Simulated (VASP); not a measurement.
# Mg2BeS5 (P-3m1) in VASP: single point with PBE

Aim: the single point of Mg2BeS5 with PBE.

Program: VASP 6.6.1. These are calculated values, not measurements. Logs are shortened: lines on timing, memory, paths and dates and some standing lists are left out, and cuts for length are marked.

### 1 The cell of the first run

Symmetry: P-3m1, No. 164, trigonal system. Conventional cell: a = 4.414 Å, b = 4.414 Å, c = 8.830 Å, α = 90.00°, β = 90.00°, γ = 120.00°. Mg (site symmetry 3m) has 5 S at 2.48 to 2.80 Å and 3 Be at 3.06 Å within 3.3 Å. Be (site symmetry -3m) has 6 S at 2.77 Å and 6 Mg at 3.06 Å within 3.7 Å. Within 3.6 Å of S (site symmetry 3m) lie 4 Mg at 2.62 to 2.80 Å and 3 Be at 2.77 Å and 4 S at 3.36 to 3.56 Å. Within 3.3 Å of S (site symmetry 3m) lie 1 Mg at 2.48 Å and 6 S at 2.56 to 2.59 Å. Within 3.4 Å of S (site symmetry -3m) lie 6 S at 2.56 Å.

The cell was generated, and may not be a known phase.

### 2 Single point, PBE

Contents of INCAR:

```
SYSTEM = Mg2BeS5
ALGO = Normal
EDIFF = 1E-6
ENCUT = 600
GGA = PE
GGA_COMPAT = .False.
ISIF = 2
ISMEAR = 0
LASPH = .True.
LCHARG = .False.
LREAL = .False.
LWAVE = .False.
NBANDS = 28
NELM = 120
PREC = Accurate
SIGMA = 0.2
```

Contents of KPOINTS:

```
k-points
0
Gamma
  4 4 2
  0 0 0
```

Contents of POSCAR:

```
Mg2BeS5
1.0
    4.4143279509      0.0000000000      0.0000000000
   -2.2071639755      3.8229201461      0.0000000000
    0.0000000000      0.0000000000      8.8297270694
Mg Be S
2 1 5
Direct
    0.3333333333      0.6666666667      0.3073068917
    0.6666666667      0.3333333333      0.6926931083
    0.0000000000      0.0000000000      0.5000000000
    0.3333333333      0.6666666667      0.6241253980
    0.6666666667      0.3333333333      0.3758746020
    0.3333333333      0.6666666667      1.0268403255
    0.6666666667      0.3333333333     -0.0268403255
    0.0000000000      0.0000000000      0.0000000000
```

Potentials or basis: VASP PAW PBE potentials, release 64 (Mg, Be, S).

Launch:

```bash
cat potpaw_PBE.64/Mg/POTCAR potpaw_PBE.64/Be/POTCAR potpaw_PBE.64/S/POTCAR > POTCAR
mpirun -np 1 vasp_std > vasp.out
```

OUTCAR:

```text
SYSTEM = Mg2BeS5
   EDIFF = 1E-6
   ENCUT = 600
   GGA = PE
   ISIF = 2
   ISMEAR = 0
   LASPH = .True.
   LREAL = .False.
   NELM = 120
   PREC = Accurate

 ion  position               nearest neighbor table
   1  0.333  0.667  0.307-   6 2.48   5 2.62   5 2.62   5 2.62   4 2.80
   2  0.667  0.333  0.693-   7 2.48   4 2.62   4 2.62   4 2.62   5 2.80
   3  0.000  0.000  0.500-
   4  0.333  0.667  0.624-   2 2.62   2 2.62   2 2.62   1 2.80
   5  0.667  0.333  0.376-   1 2.62   1 2.62   1 2.62   2 2.80
   6  0.333  0.667  0.027-   1 2.48   8 2.56   8 2.56   8 2.56   7 2.59   7 2.59   7 2.59
   7  0.667  0.333  0.973-   2 2.48   8 2.56   8 2.56   8 2.56   6 2.59   6 2.59   6 2.59
   8  0.000  0.000  0.000-   6 2.56   7 2.56   7 2.56   6 2.56   7 2.56   6 2.56

  LATTYP: Found a hexagonal cell.
 ALAT       =     4.4143279509
 C/A-ratio  =     2.0002426570

  Lattice vectors:

 A1 = (   4.4143279509,   0.0000000000,   0.0000000000)
 A2 = (  -2.2071639755,   3.8229201461,   0.0000000000)
 A3 = (   0.0000000000,   0.0000000000,   8.8297270694)

Analysis of symmetry for initial positions (statically):
=====================================================================
 Subroutine PRICEL returns:
 Original cell was already a primitive cell.

 Routine SETGRP: Setting up the symmetry group for a
 hexagonal supercell.

 Subroutine GETGRP returns: Found 12 space group operations
 (whereof 12 operations were pure point group operations)
 out of a pool of 24 trial point group operations.

The static configuration has the point symmetry D_3d.

Analysis of symmetry for dynamics (positions and initial velocities):
=====================================================================
 Subroutine PRICEL returns:
 Original cell was already a primitive cell.

 Routine SETGRP: Setting up the symmetry group for a
 hexagonal supercell.

 Subroutine GETGRP returns: Found 12 space group operations
 (whereof 12 operations were pure point group operations)
 out of a pool of 24 trial point group operations.

The dynamic configuration has the point symmetry D_3d.

 Subroutine INISYM returns: Found 12 space group operations
 (whereof 12 operations are pure point group operations),
 and found     1 'primitive' translations

----------------------------------------------------------------------------------------

                                     Primitive cell

  volume of cell :     149.0071

  direct lattice vectors                    reciprocal lattice vectors
     4.414327951  0.000000000  0.000000000     0.226535049  0.130790072  0.000000000
    -2.207163975  3.822920146  0.000000000     0.000000000  0.261580143  0.000000000
     0.000000000  0.000000000  8.829727069     0.000000000  0.000000000  0.113253784

  length of vectors
     4.414327951  4.414327951  8.829727069     0.261580143  0.261580143  0.113253784

  position of ions in fractional coordinates (direct lattice)
     0.333333333  0.666666667  0.307306892
     0.666666667  0.333333333  0.692693108
     0.000000000  0.000000000  0.500000000
     0.333333333  0.666666667  0.624125398
     0.666666667  0.333333333  0.375874602
     0.333333333  0.666666667  0.026840325
     0.666666667  0.333333333  0.973159675
     0.000000000  0.000000000  0.000000000

  ion indices of the primitive-cell ions
   primitive index   ion index
                 1           1
                 2           2
                 3           3
                 4           4
                 5           5
                 6           6
                 7           7
                 8           8

----------------------------------------------------------------------------------------

 KPOINTS: k-points

Automatic generation of k-mesh.
 Grid dimensions read from file:
 generate k-points for:    4    4    2

 Generating k-lattice:

  Cartesian coordinates                     Fractional coordinates (reciprocal lattice)
     0.056633762  0.032697518  0.000000000     0.250000000 -0.000000000  0.000000000
     0.000000000  0.065395036  0.000000000     0.000000000  0.250000000  0.000000000
     0.000000000  0.000000000  0.056626892     0.000000000  0.000000000  0.500000000

  Length of vectors
     0.065395036  0.065395036  0.056626892

  Shift w.r.t. Gamma in fractional coordinates (k-lattice)
     0.000000000  0.000000000  0.000000000

 Subroutine IBZKPT returns following result:
 ===========================================

 Found      8 irreducible k-points:

 Following reciprocal coordinates:
            Coordinates               Weight
  0.000000  0.000000  0.000000      1.000000
  0.250000 -0.000000  0.000000      6.000000
  0.500000 -0.000000  0.000000      3.000000
  0.250000  0.250000  0.000000      6.000000
  0.000000  0.000000  0.500000      1.000000
  0.250000 -0.000000  0.500000      6.000000
  0.500000 -0.000000  0.500000      3.000000
  0.250000  0.250000  0.500000      6.000000
   k-points           NKPTS =      8   k-points in BZ     NKDIM =      8   number of bands    NBANDS=     28
   number of dos      NEDOS =    301   number of ions     NIONS =      8
   total plane-waves  NPLWV =  93312
   dimension x,y,z NGX =    36 NGY =   36 NGZ =   72
   dimension x,y,z NGXF=    72 NGYF=   72 NGZF=  144
   ions per type =               2   1   5
   NGX,Y,Z   is equivalent  to a cutoff of  13.56, 13.56, 13.56 a.u.
   NGXF,Y,Z  is equivalent  to a cutoff of  27.12, 27.12, 27.11 a.u.
 SYSTEM =  Mg2BeS5
   PREC   = accura    normal or accurate (medium, high low for compatibility)
   ISTART =      0    job   : 0-new  1-cont  2-samecut
   ICHARG =      2    charge: 1-file 2-atom 10-const
   ISPIN  =      1    spin polarized calculation?
   LNONCOLLINEAR =      F non collinear calculations
   LSORBIT =      F    spin-orbit coupling
   LASPH  =      T    aspherical Exc in radial PAW
   ENCUT  =  600.0 eV  44.10 Ry    6.64 a.u.   8.82  8.82 17.64*2*pi/ulx,y,z
   NELM   =    120;   NELMIN=  2; NELMDL= -5     # of ELM steps
   EDIFF  = 0.1E-05   stopping-criterion for ELM
   LREAL  =      F    real-space projection
   EDIFFG = 0.1E-04   stopping-criterion for IOM
   NSW    =      0    number of steps for IOM
   IBRION =     -1    ionic relax: 0-MD 1-quasi-New 2-CG
   NFREE  =      0    steps in history (QN), initial steepest desc. (CG)
   ISIF   =      2    stress and relaxation
   ISYM   =      2    0-nonsym 1-usesym 2-fastsym
   POTIM  = 0.5000    time-step for ionic-motion
   TEBEG  =    0.0;   TEEND  =   0.0 temperature during run
   PSTRESS=    0.0 pullay stress
   NELECT =      36.0000    total number of electrons
   NUPDOWN=      -1.0000    fix difference up-down
   EMIN   =  10.00;   EMAX   =-10.00  energy-range for DOS
   EFERMI =   0.00;   METHOD = LEGACY
   ISMEAR =     0;   SIGMA  =   0.20  broadening in eV -4-tet -1-fermi 0-gaus
   EFERMI_NEDOS =   21; number of points for ismear=-14 and -15
   IALGO  =     38    algorithm
   IMIX   =      4    mixing-type and parameters
     AMIX     =   0.40;   BMIX     =  1.00
     AMIX_MAG =   1.60;   BMIX_MAG =  1.00
  volume/ion in A,a.u.               =      18.63       125.69
  Fermi-wavevector in a.u.,A,eV,Ry     =   1.019624  1.926810 14.145062  1.039633
  Thomas-Fermi vector in A             =   2.153148
   LORBIT       =      0    0 simple, 1 ext, 2 COOP (PROOUT), +10 PAW based schemes
   GGA     = PE    functional components
   LHFCALC =     F    Hartree Fock is set to
   AEXX    =    0.0000 exact exchange contribution
   IVDW    =     0    specifies the selected vdW correction
   LEPSILON=     F    determine dielectric tensor
   LRPA    =     F    only Hartree local field effects (RPA)
 non-spin polarized calculation
 Gauss-broadening in eV      SIGMA  =   0.20
  energy-cutoff  :      600.00
  volume of cell :      149.01
 maximum number of plane-waves:      5021
 NGX is ok and might be reduce to    36

 number of electron      35.9999996 magnetization

 Free energy of the ion-electron system (eV)
  ---------------------------------------------------
  ext. energy  EPLUGINS =         0.00000000
  ---------------------------------------------------
  free energy    TOTEN  =       -27.78908347 eV

  energy without entropy =      -27.72260975  energy(sigma->0) =      -27.75584661

 E-fermi :   5.1777     XC(G=0):  -9.4634

 val. band max:        5.1695233914   @ k =   0.2500  -0.0000   0.5000
 cond. band min:       5.2268908693   @ k =   0.5000  -0.0000   0.5000
 fundamental gap:      0.0573674779
 Fermi energy:         5.1776683847

 k-point     1 :       0.0000    0.0000    0.0000
  band No.  band energies     occupation
      1     -11.5057      2.00000
      2      -8.9531      2.00000
      3      -7.6895      2.00000
      4      -5.8433      2.00000
      5      -5.2698      2.00000
      6      -0.5171      2.00000
[... 20 lines left out ...]
     27       9.2296      0.00000
     28      11.0882      0.00000

 k-point     2 :       0.2500   -0.0000    0.0000
  band No.  band energies     occupation
      1     -10.9525      2.00000
      2      -8.6889      2.00000
      3      -7.6972      2.00000
      4      -7.0074      2.00000
      5      -6.1388      2.00000
      6      -1.9093      2.00000
[... 20 lines left out ...]
     27      10.2181      0.00000
     28      10.3398      0.00000

 k-point     3 :       0.5000   -0.0000    0.0000
  band No.  band energies     occupation
      1      -9.3712      2.00000
      2      -9.3225      2.00000
      3      -8.2681      2.00000
      4      -7.8433      2.00000
      5      -6.5440      2.00000
      6      -2.4569      2.00000
[... 120 lines left out ...]
      3      -8.2899      2.00000
      4      -7.8325      2.00000
      5      -6.5441      2.00000
      6      -2.4549      2.00000
[... 20 lines left out ...]
     27       9.9598      0.00000
     28      10.0178      0.00000

 k-point     8 :       0.2500    0.2500    0.5000
  band No.  band energies     occupation
      1      -9.8696      2.00000
      2      -8.3090      2.00000
      3      -7.9354      2.00000
      4      -7.8622      2.00000
      5      -7.7638      2.00000
      6      -1.1394      2.00000
[... 20 lines left out ...]
     27       9.8211      0.00000
     28      10.3644      0.00000

------------------------ aborting loop because EDIFF is reached ----------------------------------------

  FORCE on cell =-STRESS in cart. coord.  units (eV):
  Direction    XX          YY          ZZ          XY          YZ          ZX
  --------------------------------------------------------------------------------------
  -------------------------------------------------------------------------------------
  Total       -0.3936972     -0.3936972     -0.0396534      0.0000000      0.0000000      0.0000000
  in kB       -4.2331714     -4.2331714     -0.4263674      0.0000000      0.0000000      0.0000000
  external PRESSURE =      -2.9642367 kB  Pullay stress =       0.0000000 kB

 VOLUME and BASIS-vectors are now :
 -----------------------------------------------------------------------------
  energy-cutoff  :      600.00
  volume of cell :      149.01
      direct lattice vectors                 reciprocal lattice vectors
     4.414327951  0.000000000  0.000000000     0.226535049  0.130790072  0.000000000
    -2.207163975  3.822920146  0.000000000     0.000000000  0.261580143  0.000000000
     0.000000000  0.000000000  8.829727069     0.000000000  0.000000000  0.113253784

 POSITION                                       TOTAL-FORCE (eV/Angst)
 -----------------------------------------------------------------------------------
     -0.00000      2.54861      2.71344        -0.000000      0.000000      0.021306
      2.20716      1.27431      6.11629        -0.000000     -0.000000     -0.021306
      0.00000      0.00000      4.41486        -0.000000      0.000000      0.000000
     -0.00000      2.54861      5.51086        -0.000000      0.000000     -0.001494
      2.20716      1.27431      3.31887         0.000000     -0.000000      0.001494
     -0.00000      2.54861      0.23699         0.000000      0.000000     -0.005335
      2.20716      1.27431      8.59273         0.000000     -0.000000      0.005335
      0.00000      0.00000      0.00000        -0.000000      0.000000      0.000000
 -----------------------------------------------------------------------------------
    total drift:                                0.000000     -0.000000      0.000000

  FREE ENERGIE OF THE ION-ELECTRON SYSTEM (eV)
  ---------------------------------------------------
  free  energy   TOTEN  =       -27.7890834684 eV

  energy  without entropy=      -27.7226097479  energy(sigma->0) =      -27.75584661
```

Run time: 46 s. Hardware: 1 thread of Intel Xeon 8481C, shared host; peak memory 0.3 GiB.

What came out:

```
Free energy            : -27.7891 eV
Pressure               : -0.3 GPa
Largest force          : 0.021 eV/Å
Band gap on the k mesh : zero (bands 18 and 19 overlap by 1.19 eV)
```

Forces in eV/Å, atoms in the order of the input:
```
Mg   0.000  0.000  0.021
Mg   0.000  0.000 -0.021
Be   0.000  0.000  0.000
S    0.000  0.000 -0.001
S    0.000  0.000  0.001
S    0.000  0.000 -0.005
S    0.000  0.000  0.005
S    0.000  0.000  0.000
```

Stress tensor (GPa, compression positive):
```
-0.42  0.00  0.00
 0.00 -0.42  0.00
 0.00  0.00 -0.04
```

Caveat: the k points lie up to 0.41 Å⁻¹ apart, too coarse for converged energies and pressures of a metal.

The gap in the log of VASP goes by the Fermi energy; the results here count the filled bands.